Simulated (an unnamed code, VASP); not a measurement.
ZrSe2 in VASP and in the unnamed code

File INCAR:

```
SYSTEM = ZrSe2
ALGO = Normal
DIPOL = 0.5 0.5 0.346
EDIFF = 1E-6
ENCUT = 400
GGA_COMPAT = .FALSE.
IDIPOL = 3
ISIF = 2
ISMEAR = 0
LASPH = .TRUE.
LCHARG = .TRUE.
LDIPOL = .TRUE.
LELF = .TRUE.
LREAL = .FALSE.
LVACPOTAV = .TRUE.
LVHAR = .TRUE.
LWAVE = .FALSE.
NBANDS = 19
NELM = 120
NELMDL = -8
PREC = Accurate
SIGMA = 0.04
```

Contents of KPOINTS:

```
k-points
0
G
  12 12 1
  0 0 0
```

File POSCAR:

```
ZrSe2
1.0
    3.7564977994      0.0000000000      0.0000000000
   -1.8782488997      3.2532225236      0.0000000000
    0.0000000000      0.0000000000     26.3600000000
Se Zr
2 1
Direct
    0.3333333333      0.6666666667      0.2876825210
    0.6666666667      0.3333333333      0.4051095504
    0.0000000000      0.0000000000      0.3463033864
```

Input for the unnamed code:

```yaml
crystal:
  lattice:
    - [3.7564977994, 0.0, 0.0]
    - [-1.8782488997, 3.2532225236, 0.0]
    - [0.0, 0.0, 26.36]
  atoms:
    - { symbol: Se, position: [0.3333333333, 0.6666666667, 0.287682521] }
    - { symbol: Zr, position: [0.0, 0.0, 0.3463033864] }
    - { symbol: Se, position: [0.6666666667, 0.3333333333, 0.4051095504] }
basis:
  ecutwfc: 420
kpoints:
  mp_grid: { grid: [12, 12, 1] }
hamiltonian:
  xc: lda
  pseudopotentials: { kind: paw, paw: { folder: soft_1 } }
scf:
  occupations: { method: gaussian, width: 0.04 }
  n_extra_bands: 7
  max_iter: 160
output:
  forces: true
  eigenvalues: true
  write_density: true
  write_potential: true
  elf: true
  volumetric_format: npy
efield:
  axis: 3
  dipole_correction: true
```

Alike in both runs: task single point; functional LDA; k mesh 12 × 12 × 1; occupations gaussian, width 0.04 eV; no spin polarisation.

|  | VASP | unnamed code |
| --- | --- | --- |
| version | VASP 6.6.1 | unnamed code |
| potentials or method | VASP PAW LDA potentials, release 64 (Se, Zr_sv), cutoff 400 eV | scalar-relativistic, plane waves, PAW |
| valence electrons in the cell | 24 | 44 |

|  | VASP | unnamed code | unnamed code less VASP |
| --- | --- | --- | --- |
| gap on the k mesh at the Fermi level (eV) | 0.42 | 0.43 | +0.006 |
| least direct gap on the mesh (eV) | 1.03 | 1.05 | +0.012 |
| rms of the force components (eV/Å) | 0.016 | 0.016 | -0.0006 |

The unnamed code warns that its potentials were made for another functional, while VASP's fit it. LDA's correlation is that of Perdew and Zunger in VASP and of Perdew and Wang (1992) in the unnamed code. VASP's potentials hold 24 valence electrons a cell and the unnamed code's 44, so a difference there can come from the potentials and not from the codes. The unnamed code's warnings: xc potential rough in thin density.

Cost of the runs:

- unnamed code: 4.8 s of wall time on 2 threads of an Intel Xeon 6975P-C (Granite Rapids), started by `dft run input.yaml --threads 2 --pin off --max-ram 5120MiB --backend cpu --events-out ev --progress --plain --runs-dir out`.

Each run was timed once on a shared host, so it is rough. A run may also have computed things that aren't shown. The unnamed code was a development build.
